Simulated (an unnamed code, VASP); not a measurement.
**One calculation of In2Au, two programs**

File INCAR:

```
  PREC = Accurate
  ENCUT = 520
  EDIFF = 1E-7
  ISMEAR = -1
  SIGMA = 0.05
  LREAL = F
  LASPH = T
  NELM = 80
  ALGO = Normal
  ISIF = 2
  LWAVE = F
  LCHARG = F
  GGA = CA
  NBANDS = 26
```

KPOINTS

```
regular mesh
0
Gamma
  10 10 10
```

POSCAR

```
In2Au
1.0
    0.0000000000      3.2510000000      3.2835100000
    3.2510000000      0.0000000000      3.2835100000
    3.2510000000      3.2510000000      0.0000000000
In Au
2 1
Direct
    0.2500000000      0.2500000000      0.2500000000
    0.7500000000      0.7500000000      0.7500000000
    0.0000000000      0.0000000000      0.0000000000
```

Input for the unnamed code:

```yaml
crystal:
  lattice:
    - [0.0, 3.251, 3.28351]
    - [3.251, 0.0, 3.28351]
    - [3.251, 3.251, 0.0]
  atoms:
    - { symbol: In, position: [0.25, 0.25, 0.25] }
    - { symbol: In, position: [0.75, 0.75, 0.75] }
    - { symbol: Au, position: [0.0, 0.0, 0.0] }
kpoints:
  mp_grid: { grid: [10, 10, 10] }
  band_path:
    path:
      - [0.0, 0.0, 0.0]
      - [0.0, 0.5, 0.5]
      - [0.25, 0.75, 0.5]
      - [0.0, 0.5, 0.0]
      - [0.0, 0.0, 0.0]
      - [0.5, 0.5, 0.0]
      - [0.3725370062, 0.6274629938, 0.0]
      - [-0.3725370062, 0.3725370062, 0.0]
      - [0.0, 0.0, 0.0]
    npoints: 5
scf:
  occupations: { method: fermi_dirac, width: 0.05 }
hamiltonian:
  xc: lda
  pseudopotentials: { kind: all_electron, lapw: { basis_error: 0.0005 } }
output:
  forces: true
  stress: true
  eigenvalues: true
```

Change from the starting cell: zz strain of +1 %.

Alike in both runs: task single point; functional LDA; k mesh 10 × 10 × 10; occupations fermi-dirac, width 0.05 eV; no spin polarisation.

|  | VASP | unnamed code |
| --- | --- | --- |
| version | VASP 6.6.1 | unnamed code |
| potentials or method | VASP PAW LDA potentials, release 64 (In_d, Au), cutoff 520 eV | all-electron LAPW, scalar-relativistic |

The unnamed code gave:

```
pressure (GPa)                                                : -2.0
traceless stress, the component that is largest in VASP (GPa) : -0.21
```

Q: Estimate VASP's values.

A: Pressure (GPa): -1.9; traceless stress, the component that is largest in VASP (GPa): -0.22.

LDA's correlation is that of Perdew and Zunger in VASP and of Perdew and Wang (1992) in the unnamed code. The unnamed code ran all-electron here, and VASP with PAW potentials.

Neither program's run includes spin-orbit coupling.

Time and hardware:

- unnamed code: 130 s of wall time on 1 thread of an Arm Neoverse V1, started by `dft run input.yaml --threads 1 --pin off --max-ram 4096MiB --backend cpu --events-out ev --progress --plain --runs-dir out`.

Each run was timed once on a host shared with other jobs, which can slow it. A run may also have computed things that aren't shown. The unnamed code was a development build.
